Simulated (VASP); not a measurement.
Write the native input for VASP 6.6.1 that does the following.

```yaml
Task: single point
Functional: PBE
Potentials_or_basis: VASP PAW PBE potentials, release 64 (Ge_d, Si, Ti_sv)
Cutoff: 410 eV
k_mesh: 5 × 3 × 3
Occupations: fermi-dirac, width 0.5 eV
Spin: no spin polarisation
Dipole_correction: no
Further_INCAR_settings: ALGO = Normal; EDIFF = 1e-06; NBANDS = 92
```

The structure of Ti6Si16Ge (a cell with a defect) lies in POSCAR:

```
Ti6Si16Ge
1.0
    0.0000000000      4.1490619400      4.3519393600
    4.7998678200      0.0000000000      8.7038787200
    4.7998678200      8.2981238800      0.0000000000
Ge Si Ti
1 16 6
Direct
    0.4789153017      0.2610129026      0.2599152009
    0.8376245136      0.0890006800      0.4298641092
    0.1232429436      0.4300216669      0.0889386668
    0.0907931369      0.2024735722      0.0512671916
    0.4009382586      0.0513229829      0.2029306850
    0.8614626070      0.0740260951      0.9006279027
    0.1962749866      0.4154193772      0.5891649439
    0.0867463748      0.1984959138      0.5599715955
    0.4189148407      0.0410656224      0.7047586925
    0.7927029611      0.5894182490      0.4154602097
    0.1877047976      0.9008253205      0.0739210122
    0.0879336687      0.7049056489      0.0409562380
    0.3941627244      0.5606664595      0.1983296179
    0.8444849419      0.5797549650      0.9190262867
    0.1564360805      0.9191829988      0.5797531761
    0.1019143620      0.6995908349      0.5368456920
    0.4238896852      0.5368843526      0.6995931728
    0.4937199505      0.2486586808      0.7589074932
    0.7484509309      0.3757258986      0.8746492730
    0.4897152560      0.7590352240      0.2485631720
    0.7493423091      0.8747585409      0.3757008472
    0.5109379014      0.7442279109      0.7441085008
    0.7474894932      0.8759396507      0.8759415031
```

These files were run (other wordings do the same):

INCAR

```
PREC     = Accurate       # precision mode
ENCUT    = 410            # plane-wave cutoff, eV
EDIFF    = 1E-6           # SCF threshold, eV
ISMEAR   = -1             # smearing method
SIGMA    = 0.5            # smearing width, eV
LREAL    = F              # projectors in reciprocal space
LASPH    = T              # aspherical terms in the spheres
NELM     = 120            # most SCF steps
ALGO     = Normal         # electronic algorithm
ISIF     = 2              # what is computed and relaxed
LWAVE    = F              # write WAVECAR
LCHARG   = T              # write CHGCAR
GGA      = PE             # functional
LELF     = T              # ELF
LVHAR    = T            
NBANDS   = 92             # bands
GGA_COMPAT= F
```

KPOINTS

```
regular mesh
0
Gamma
  5 3 3
```

Potentials or basis: VASP PAW PBE potentials, release 64 (Ge_d, Si, Ti_sv).

Run with:

```sh
$ cat potpaw_PBE.64/Ge_d/POTCAR potpaw_PBE.64/Si/POTCAR potpaw_PBE.64/Ti_sv/POTCAR > POTCAR
$ mpirun -np 1 vasp_std > vasp.out
```

It gave:

The pressure is 0.9 GPa. The largest force is 0.006 eV/Å and the band gap on the k mesh is zero (bands 75 and 76 overlap by 0.58 eV).

Caveat: so wide a smearing shifts energies and pressures.

Run time: 58 min on 1 thread of Intel(R) Xeon(R) Platinum 8488C (Sapphire Rapids), on a shared host, peak memory 0.65 GiB.
